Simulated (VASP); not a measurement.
Input of a VASP 6.6.1 run:

INCAR

```
SYSTEM = SiGe7
PREC = Accurate
ENCUT = 520
EDIFF = 1E-7
ISMEAR = 0
SIGMA = 0.2
LREAL = Auto
LASPH = .True.
NELM = 80
ALGO = Normal
ISIF = 2
LWAVE = .False.
LCHARG = .False.
GGA = PE
NBANDS = 116
```

Contents of KPOINTS:

```
regular mesh
0
Gamma
  3 3 3
  0 0 0
```

The input POSCAR:

```
SiGe7
1.0
    4.0455542507      2.3357018357      6.6040311714
   -4.0455542507      2.3357018357      6.6040311714
    0.0000000000     -4.6714036713      6.6040311714
Si Ge
2 14
Direct
    0.9392000236      0.9392000236      0.9392000236
    0.0607999764      0.0607999764      0.0607999764
    0.9374638724      0.4375954803      0.4375954803
    0.0610468598      0.0610468598      0.5673129158
    0.5625458133      0.5625458133      0.5625458133
    0.4375954803      0.9374638724      0.4375954803
    0.4375954803      0.4375954803      0.9374638724
    0.5673129158      0.0610468598      0.0610468598
    0.0610468598      0.5673129158      0.0610468598
    0.0625361276      0.5624045197      0.5624045197
    0.9389531402      0.4326870842      0.9389531402
    0.4374541867      0.4374541867      0.4374541867
    0.5624045197      0.5624045197      0.0625361276
    0.9389531402      0.9389531402      0.4326870842
    0.5624045197      0.0625361276      0.5624045197
    0.4326870842      0.9389531402      0.9389531402
```

Potentials or basis: VASP PAW PBE potentials, release 64 (Si, Ge_d).

Launch:

```bash
$ cat potpaw_PBE.64/Si/POTCAR potpaw_PBE.64/Ge_d/POTCAR > POTCAR
$ mpirun -np 1 vasp_std > vasp.out
```

Problem. Estimate the largest force.

Solution. 0.024 eV/Å.

Problem. Predict the pressure.

Solution. 0.0 GPa.

Problem. Estimate the band gap on the k mesh.

Solution. Zero (filled and empty bands touch).

Forces in eV/Å, atoms in the order of the input:
```
Si   0.000  0.000 -0.018
Si   0.000  0.000  0.018
Ge   0.014  0.008 -0.004
Ge   0.000 -0.023 -0.009
Ge   0.000  0.000  0.002
Ge  -0.014  0.008 -0.004
Ge   0.000 -0.016 -0.004
Ge   0.020  0.011 -0.009
Ge  -0.020  0.011 -0.009
Ge  -0.014 -0.008  0.004
Ge   0.020 -0.011  0.009
Ge   0.000  0.000 -0.002
Ge   0.000  0.016  0.004
Ge   0.000  0.023  0.009
Ge   0.014 -0.008  0.004
Ge  -0.020 -0.011  0.009
```

Caveat: semilocal functionals underestimate gaps, and a narrow one can read as zero.

Run time: the PBE single point behind this (16 atoms in its input) took 12 min of wall time on one MPI rank of Intel Xeon Platinum 8124M (Skylake/Cascade Lake). The host was shared with other jobs.
